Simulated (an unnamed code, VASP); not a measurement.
**HgTe in VASP and in the unnamed code**

INCAR

```
  ALGO = Normal
  EDIFF = 1E-6
  ENCUT = 520
  GGA = PE
  ISIF = 2
  ISMEAR = 0
  ISYM = 0
  LASPH = T
  LCHARG = T
  LELF = T
  LREAL = F
  LVHAR = T
  LWAVE = F
  NBANDS = 16
  NELM = 80
  PREC = Accurate
  SIGMA = 0.05
```

File KPOINTS:

```
k-points
0
Gamma
  10 10 10
```

Contents of POSCAR:

```
HgTe
1.0
    0.0000000000      3.3242171039      3.3242171039
    3.3242171039      0.0000000000      3.3242171039
    3.3242171039      3.3242171039      0.0000000000
Hg Te
1 1
Direct
    0.0000000000      0.0000000000      0.0000000000
    0.2500000000      0.2500000000      0.2500000000
```

Input for the unnamed code:

```yaml
crystal:
  lattice:
    - [0.0, 3.3242171039, 3.3242171039]
    - [3.3242171039, 0.0, 3.3242171039]
    - [3.3242171039, 3.3242171039, 0.0]
  atoms:
    - { symbol: Hg, position: [0.0, 0.0, 0.0] }
    - { symbol: Te, position: [0.25, 0.25, 0.25] }
  symmetry: { detect: false }
basis:
  ecutwfc: 420
  ecutrho_ratio: 6
kpoints:
  mp_grid: { grid: [10, 10, 10] }
hamiltonian:
  xc: pbe
scf:
  occupations: { method: gaussian, width: 0.05 }
output:
  forces: true
  stress: true
```

Alike in both runs: task single point; functional PBE; k mesh 10 × 10 × 10; occupations gaussian, width 0.05 eV; no spin polarisation.

|  | VASP | unnamed code |
| --- | --- | --- |
| version | VASP 6.6.1 | unnamed code |
| potentials or method | VASP PAW PBE potentials, release 64 (Hg, Te) | scalar-relativistic, plane waves, PAW |
| plane-wave cutoff (eV) | 520 | 420 |
| valence electrons in the cell | 18 | 36 |

|  | VASP | unnamed code | unnamed code less VASP |
| --- | --- | --- | --- |
| pressure (GPa) | 0.1 | 0.0 | -0.05 |

VASP's potentials hold 18 valence electrons a cell and the unnamed code's 36, so a difference there can come from the potentials and not from the codes.

Spin-orbit coupling is off throughout.

How long it took:

- unnamed code: 11 s of wall time on 4 threads of an AMD EPYC 7R43 (Zen 3), started by `dft run input.yaml --threads 4 --pin off --max-ram 7168MiB --backend cpu --events-out ev --progress --plain --runs-dir out`.

Each run was timed once on a host shared with other jobs, which can slow it. A run may also have computed things that aren't shown. The unnamed code was a development build.
